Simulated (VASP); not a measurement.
KF, 2 atoms in the cell. The structure is cubic, space group Fm-3m (No. 225). Conventional cell: a = 5.344 Å, b = 5.344 Å, c = 5.344 Å, α = 90.00°, β = 90.00°, γ = 90.00°. Within 3.5 Å of K (site symmetry m-3m) lie 6 F at 2.67 Å. F (site symmetry m-3m) has 6 K at 2.67 Å within 3.5 Å. 

* Program: VASP 6.6.1
* Task: equation of state
* Functional: TPSS
* Potentials or basis: VASP PAW PBE potentials, release 64 (K_sv, F)
* Cutoff: 1000 eV
* k mesh: 11 × 11 × 11
* Occupations: gaussian, width 0.03 eV
* Spin: no spin polarisation
* Tolerance level: standard
* Purpose: equation of state
* Eos scales: [0.91, 0.94, 0.97, 1.0, 1.03, 1.06, 1.09]
* Further INCAR settings: ALGO = Normal; EDIFF = 1e-07; NSW = 0

Potentials or basis: VASP PAW PBE potentials, release 64 (K_sv, F).

Command:

```console
$ cat potpaw_PBE.64/K_sv/POTCAR potpaw_PBE.64/F/POTCAR > POTCAR
$ cp POSCAR.step1 POSCAR
$ mpirun -np 1 vasp_std > vasp.out
$ cp POSCAR.step2 POSCAR
$ mpirun -np 1 vasp_std > vasp.out
$ cp POSCAR.step3 POSCAR
$ mpirun -np 1 vasp_std > vasp.out
$ cp POSCAR.step4 POSCAR
$ mpirun -np 1 vasp_std > vasp.out
$ cp POSCAR.step5 POSCAR
$ mpirun -np 1 vasp_std > vasp.out
$ cp POSCAR.step6 POSCAR
$ mpirun -np 1 vasp_std > vasp.out
$ cp POSCAR.step7 POSCAR
$ mpirun -np 1 vasp_std > vasp.out
```

Hardware: 1 thread of Intel(R) Xeon(R) 6975P-C (Granite Rapids), on a shared host.

Estimate the wall time of this run.

Run time: 21 min on 1 thread of Intel(R) Xeon(R) 6975P-C (Granite Rapids) (shared host), peak memory 0.31 GiB. Counts: k points 56.
